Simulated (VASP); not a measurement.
# MoS2 in VASP: single point with PBEsol+D4

Aim: the single point of MoS2 with PBEsol+D4.

Everything below comes from runs of VASP 6.6.1. Logs are shortened: lines on timing, memory, paths and dates and some standing lists are left out, and cuts for length are marked.

### Step 1. The cell of the first run

The cell holds a sheet with vacuum, 3 atoms: a = 3.125 Å, b = 3.125 Å, c = 30.040 Å, α = 90.00°, β = 90.00°, γ = 120.00°.

### Step 2. Single point, PBEsol+D4

File INCAR:

```
  ALGO = Normal
  DIPOL = 0.5 0.5 0.285
  EDIFF = 1E-6
  ENCUT = 400
  GGA = PS
  GGA_COMPAT = False
  IDIPOL = 3
  ISIF = 2
  ISMEAR = 0
  IVDW = 13
  LASPH = True
  LCHARG = False
  LDIPOL = True
  LREAL = False
  LWAVE = False
  NBANDS = 20
  NELM = 120
  NELMDL = -8
  PREC = Accurate
  SIGMA = 0.03
```

File KPOINTS:

```
k-points
0
Gamma
  12 12 1
```

File POSCAR:

```
MoS2
1.0
    3.1250602618      0.0000000000      0.0000000000
   -1.5625301309      2.7063815750      0.0000000000
    0.0000000000      0.0000000000     30.0399999981
S Mo
2 1
Direct
    0.6666666667      0.3333333333      0.2329760177
    0.6666666667      0.3333333333      0.3369307733
    0.3333333333      0.6666666667      0.2849533955
```

Potentials or basis: VASP PAW PBE potentials, release 64 (S, Mo_sv).

Command:

```sh
cat potpaw_PBE.64/S/POTCAR potpaw_PBE.64/Mo_sv/POTCAR > POTCAR
mpirun -np 1 vasp_std > vasp.out
```

OUTCAR:

```text
EDIFF = 1E-6
   ENCUT = 400
   GGA = PS
   ISIF = 2
   ISMEAR = 0
   IVDW = 13
   LASPH = True
   LREAL = False
   NELM = 120
   NELMDL = -8
   PREC = Accurate

 ion  position               nearest neighbor table
   1  0.667  0.333  0.233-   3 2.39   3 2.39   3 2.39
   2  0.667  0.333  0.337-   3 2.39   3 2.39   3 2.39
   3  0.333  0.667  0.285-   1 2.39   2 2.39   1 2.39   2 2.39   1 2.39   2 2.39

  LATTYP: Found a hexagonal cell.
 ALAT       =     3.1250602618
 C/A-ratio  =     9.6126146319

  Lattice vectors:

 A1 = (   3.1250602618,   0.0000000000,   0.0000000000)
 A2 = (  -1.5625301309,   2.7063815750,   0.0000000000)
 A3 = (   0.0000000000,   0.0000000000,  30.0399999981)

Analysis of symmetry for initial positions (statically):
=====================================================================
 Subroutine PRICEL returns:
 Original cell was already a primitive cell.

 Routine SETGRP: Setting up the symmetry group for a
 hexagonal supercell.

 Subroutine GETGRP returns: Found 12 space group operations
 (whereof  6 operations were pure point group operations)
 out of a pool of 24 trial point group operations.

The static configuration has the point symmetry C_3v.
 The point group associated with its full space group is D_3h.

Analysis of symmetry for dynamics (positions and initial velocities):
=====================================================================
 Subroutine PRICEL returns:
 Original cell was already a primitive cell.

 Routine SETGRP: Setting up the symmetry group for a
 hexagonal supercell.

 Subroutine GETGRP returns: Found 12 space group operations
 (whereof  6 operations were pure point group operations)
 out of a pool of 24 trial point group operations.

The dynamic configuration has the point symmetry C_3v.
 The point group associated with its full space group is D_3h.

 Subroutine INISYM returns: Found 12 space group operations
 (whereof  6 operations are pure point group operations),
 and found     1 'primitive' translations

----------------------------------------------------------------------------------------

                                     Primitive cell

  volume of cell :     254.0665

  direct lattice vectors                    reciprocal lattice vectors
     3.125060262  0.000000000  0.000000000     0.319993829  0.184748523  0.000000000
    -1.562530131  2.706381575  0.000000000     0.000000000  0.369497047  0.000000000
     0.000000000  0.000000000 30.039999998     0.000000000  0.000000000  0.033288948

  length of vectors
     3.125060262  3.125060262 30.039999998     0.369497047  0.369497047  0.033288948

  position of ions in fractional coordinates (direct lattice)
     0.666666667  0.333333333  0.232976018
     0.666666667  0.333333333  0.336930773
     0.333333333  0.666666667  0.284953395

  ion indices of the primitive-cell ions
   primitive index   ion index
                 1           1
                 2           2
                 3           3

----------------------------------------------------------------------------------------

 KPOINTS: k-points

Automatic generation of k-mesh.
 Grid dimensions read from file:
 generate k-points for:   12   12    1

 Generating k-lattice:

  Cartesian coordinates                     Fractional coordinates (reciprocal lattice)
     0.026666152  0.015395710  0.000000000     0.083333333 -0.000000000  0.000000000
     0.000000000  0.030791421  0.000000000     0.000000000  0.083333333  0.000000000
     0.000000000  0.000000000  0.033288948     0.000000000  0.000000000  1.000000000

  Length of vectors
     0.030791421  0.030791421  0.033288948

  Shift w.r.t. Gamma in fractional coordinates (k-lattice)
     0.000000000  0.000000000  0.000000000

 Subroutine IBZKPT returns following result:
 ===========================================

 Found     19 irreducible k-points:

 Following reciprocal coordinates:
            Coordinates               Weight
  0.000000  0.000000  0.000000      1.000000
  0.083333  0.000000  0.000000      6.000000
  0.166667  0.000000  0.000000      6.000000
  0.250000  0.000000  0.000000      6.000000
  0.333333 -0.000000  0.000000      6.000000
  0.416667  0.000000  0.000000      6.000000
[... 11 lines left out ...]
  0.333333  0.250000  0.000000     12.000000
  0.333333  0.333333  0.000000      2.000000
   k-points           NKPTS =     19   k-points in BZ     NKDIM =     19   number of bands    NBANDS=     20
   number of dos      NEDOS =    301   number of ions     NIONS =      3
   total plane-waves  NPLWV =  78400
   dimension x,y,z NGX =    20 NGY =   20 NGZ =  196
   dimension x,y,z NGXF=    40 NGYF=   40 NGZF=  392
   ions per type =               2   1
   NGX,Y,Z   is equivalent  to a cutoff of  10.64, 10.64, 10.85 a.u.
   NGXF,Y,Z  is equivalent  to a cutoff of  21.28, 21.28, 21.69 a.u.
 SYSTEM =  unknown system
   PREC   = accura    normal or accurate (medium, high low for compatibility)
   ISTART =      0    job   : 0-new  1-cont  2-samecut
   ICHARG =      2    charge: 1-file 2-atom 10-const
   ISPIN  =      1    spin polarized calculation?
   LNONCOLLINEAR =      F non collinear calculations
   LSORBIT =      F    spin-orbit coupling
   LASPH  =      T    aspherical Exc in radial PAW
   ENCUT  =  400.0 eV  29.40 Ry    5.42 a.u.   5.10  5.10 48.99*2*pi/ulx,y,z
   NELM   =    120;   NELMIN=  2; NELMDL= -8     # of ELM steps
   EDIFF  = 0.1E-05   stopping-criterion for ELM
   LREAL  =      F    real-space projection
   EDIFFG = 0.1E-04   stopping-criterion for IOM
   NSW    =      0    number of steps for IOM
   IBRION =     -1    ionic relax: 0-MD 1-quasi-New 2-CG
   NFREE  =      0    steps in history (QN), initial steepest desc. (CG)
   ISIF   =      2    stress and relaxation
   ISYM   =      2    0-nonsym 1-usesym 2-fastsym
   POTIM  = 0.5000    time-step for ionic-motion
   TEBEG  =    0.0;   TEEND  =   0.0 temperature during run
   PSTRESS=    0.0 pullay stress
   NELECT =      26.0000    total number of electrons
   NUPDOWN=      -1.0000    fix difference up-down
   EMIN   =  10.00;   EMAX   =-10.00  energy-range for DOS
   EFERMI =   0.00;   METHOD = LEGACY
   ISMEAR =     0;   SIGMA  =   0.03  broadening in eV -4-tet -1-fermi 0-gaus
   EFERMI_NEDOS =   21; number of points for ismear=-14 and -15
   IALGO  =     38    algorithm
   IMIX   =      4    mixing-type and parameters
     AMIX     =   0.40;   BMIX     =  1.00
     AMIX_MAG =   1.60;   BMIX_MAG =  1.00
  volume/ion in A,a.u.               =      84.69       571.51
  Fermi-wavevector in a.u.,A,eV,Ry     =   0.765744  1.447046  7.977961  0.586364
  Thomas-Fermi vector in A             =   1.865931
   LORBIT       =      0    0 simple, 1 ext, 2 COOP (PROOUT), +10 PAW based schemes
   GGA     = PS    functional components
   LHFCALC =     F    Hartree Fock is set to
   AEXX    =    0.0000 exact exchange contribution
   IVDW    =    13    specifies the selected vdW correction
   LEPSILON=     F    determine dielectric tensor
   LRPA    =     F    only Hartree local field effects (RPA)
 non-spin polarized calculation
 Gauss-broadening in eV      SIGMA  =   0.03
  energy-cutoff  :      400.00
  volume of cell :      254.07
 maximum number of plane-waves:      4651
   NGX = 11   NGY = 11   NGZ = 97

 dipolmoment           0.000000      0.000000     -0.000006 electrons x Angstroem

 number of electron      26.0000004 magnetization

 dipolmoment           0.000000      0.000000      0.000004 electrons x Angstroem

 Free energy of the ion-electron system (eV)
  ---------------------------------------------------
  ext. energy  EPLUGINS =         0.00000000
  ---------------------------------------------------
  free energy    TOTEN  =       -23.42030444 eV

  energy without entropy =      -23.42030444  energy(sigma->0) =      -23.42030444

 E-fermi :  -2.9194     XC(G=0):  -2.6143

 val. band max:       -3.2511686970   @ k =   0.3333   0.3333   0.0000
 cond. band min:      -1.3829966629   @ k =   0.3333   0.3333   0.0000
 fundamental gap:      1.8681720341
 Fermi energy:        -2.9194480473

 k-point     1 :       0.0000    0.0000    0.0000
  band No.  band energies     occupation
      1     -63.9340      2.00000
      2     -38.1615      2.00000
      3     -37.8764      2.00000
      4     -37.8764      2.00000
      5     -17.5291      2.00000
      6     -16.1677      2.00000
[... 12 lines left out ...]
     19       2.3676      0.00000
     20       2.7303      0.00000

 k-point     2 :       0.0833    0.0000    0.0000
  band No.  band energies     occupation
      1     -63.9307      2.00000
      2     -38.1553      2.00000
      3     -37.9077      2.00000
      4     -37.8834      2.00000
      5     -17.4170      2.00000
      6     -16.1214      2.00000
[... 12 lines left out ...]
     19       2.5090      0.00000
     20       2.8809      0.00000

 k-point     3 :       0.1667    0.0000    0.0000
  band No.  band energies     occupation
      1     -63.9219      2.00000
      2     -38.1383      2.00000
      3     -37.9929      2.00000
      4     -37.9027      2.00000
      5     -17.0975      2.00000
      6     -15.9899      2.00000
[... 12 lines left out ...]
     19       2.9229      0.00000
     20       3.3087      0.00000

 k-point     4 :       0.2500    0.0000    0.0000
  band No.  band energies     occupation
      1     -63.9097      2.00000
      2     -38.1148      2.00000
      3     -38.1078      2.00000
      4     -37.9290      2.00000
      5     -16.6224      2.00000
      6     -15.7958      2.00000
[... 314 lines left out ...]
 k-point    18 :       0.3333    0.2500    0.0000
  band No.  band energies     occupation
      1     -63.8809      2.00000
      2     -38.2533      2.00000
      3     -38.1140      2.00000
      4     -38.0594      2.00000
      5     -15.2289      2.00000
      6     -15.2001      2.00000
[... 12 lines left out ...]
     19       5.0642      0.00000
     20       6.1385      0.00000

 k-point    19 :       0.3333    0.3333    0.0000
  band No.  band energies     occupation
      1     -63.8793      2.00000
      2     -38.2191      2.00000
      3     -38.1674      2.00000
      4     -38.0562      2.00000
      5     -15.1526      2.00000
      6     -15.1389      2.00000
[... 12 lines left out ...]
     19       4.3751      0.00000
     20       6.4302      0.00000

------------------------ aborting loop because EDIFF is reached ----------------------------------------

 vacuum level on the upper side and lower side of the slab       (xc-potential included)        -0.007        -0.008

  DFT-D4 for vdW energy calculation

  Edisp (eV):   -0.51431

  FORCE on cell =-STRESS in cart. coord.  units (eV):
  Direction    XX          YY          ZZ          XY          YZ          ZX
  --------------------------------------------------------------------------------------
  -------------------------------------------------------------------------------------
  Total      -0.08708    -0.08708    -0.10751     0.00000     0.00000    -0.00000
  in kB      -0.54913    -0.54913    -0.67799     0.00000     0.00000    -0.00000
  external pressure =       -0.59 kB  Pullay stress =        0.00 kB

 VOLUME and BASIS-vectors are now :
 -----------------------------------------------------------------------------
  energy-cutoff  :      400.00
  volume of cell :      254.07
      direct lattice vectors                 reciprocal lattice vectors
     3.125060262  0.000000000  0.000000000     0.319993829  0.184748523  0.000000000
    -1.562530131  2.706381575  0.000000000     0.000000000  0.369497047  0.000000000
     0.000000000  0.000000000 30.039999998     0.000000000  0.000000000  0.033288948

 POSITION                                       TOTAL-FORCE (eV/Angst)
 -----------------------------------------------------------------------------------
      1.56253      0.90213      6.99860        -0.000000      0.000000      0.000858
      1.56253      0.90213     10.12140         0.000000      0.000000     -0.000858
     -0.00000      1.80425      8.56000         0.000000     -0.000000      0.000000
 -----------------------------------------------------------------------------------
    total drift:                                0.000001     -0.000000      0.000059

  FREE ENERGIE OF THE ION-ELECTRON SYSTEM (eV)
  ---------------------------------------------------
  free  energy   TOTEN  =       -23.9346154541 eV

  energy  without entropy=      -23.9346154541  energy(sigma->0) =      -23.93461545

 vacuum level on the upper side and lower side of the slab         2.661         2.661
```

Wall time 1.8 min (1 thread of Intel Xeon (Emerald Rapids), shared host); peak memory 0.29 GiB.

What came out:

```
Free energy                : -23.9346 eV
Band gap on the k mesh     : 1.87 eV
Dispersion energy per atom : -0.171 eV
```

Levels at points of the mesh, in eV from the valence-band top:
```
           k point  band 9  band 10  band 11  band 12  band 13  band 14  band 15  band 16  band 17  band 18
(0.00, 0.00, 0.00)   -2.60    -1.91    -1.43    -1.43    -0.14     2.94     2.94     3.20     3.20     5.51
(0.50, 0.00, 0.00)   -4.21    -3.21    -1.98    -0.85    -0.67     2.47     2.96     3.98     4.52     6.24
```

Caveat: the PAW data sets were made with another functional, which shifts forces and pressure a little.
